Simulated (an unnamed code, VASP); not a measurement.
La in VASP and in the unnamed code

File INCAR:

```
SYSTEM = La
  PREC = Accurate
  ENCUT = 520
  EDIFF = 1E-6
  ISMEAR = -1
  SIGMA = 0.1
  LREAL = .False.
  LASPH = .True.
  NELM = 100
  ALGO = Normal
  ISIF = 2
  LWAVE = .False.
  LCHARG = .False.
  GGA = RE
  NBANDS = 18
```

The input KPOINTS:

```
regular mesh
0
Gamma
  11 11 8
  0 0 0
```

File POSCAR:

```
La
1.0
   -3.2121290349      3.2132181774      1.8760238071
    3.2132181774     -3.2121290349      1.8760238071
    3.2163260064      3.2163260064     -1.8740290405
La
2
Direct
    0.0002126749      0.9997873251      1.0000000000
    0.7497873251      0.2502126749      0.5000000000
```

Input for the unnamed code:

```yaml
crystal:
  lattice:
    - [-3.2121290349, 3.2132181774, 1.8760238071]
    - [3.2132181774, -3.2121290349, 1.8760238071]
    - [3.2163260064, 3.2163260064, -1.8740290405]
  atoms:
    - { symbol: La, position: [0.0002126749, 0.9997873251, 1.0] }
    - { symbol: La, position: [0.7497873251, 0.2502126749, 0.5] }
hamiltonian:
  xc: revpbe
  pseudopotentials:
    kind: paw
    paw:
      La: "pseudopotentials/La.paw"
basis:
  ecutwfc: 420
  fft_grid_basis: typed
kpoints:
  mp_grid: { grid: [11, 11, 8], shift: [0, 0, 0] }
magnetization:
  spin_polarized: false
scf:
  occupations: { method: fermi_dirac, width: 0.1 }
  lower_state_search: "off"
output:
  stress: true
  write_density: true
  write_potential: true
  elf: true
  volumetric_format: npy
```

Alike in both runs: task single point; functional revPBE; k mesh 11 × 11 × 8; occupations fermi-dirac, width 0.1 eV; no spin polarisation.

|  | VASP | unnamed code |
| --- | --- | --- |
| version | VASP 6.6.1 | unnamed code |
| potentials or method | VASP PAW PBE potentials, release 64 (La) | plane waves (420 eV) with PAW, scalar-relativistic |
| plane-wave cutoff (eV) | 520 | 420 |
| valence electrons in the cell | 22 | 22 |

The unnamed code gave:

```
pressure (GPa)                                                : -0.9
traceless stress, the component that is largest in VASP (GPa) : -0.21
```

Which values does VASP return?

Pressure (GPa): -0.9; traceless stress, the component that is largest in VASP (GPa): -0.20.

VASP's potentials were made for PBE, not for revPBE.

Neither program's run includes spin-orbit coupling.
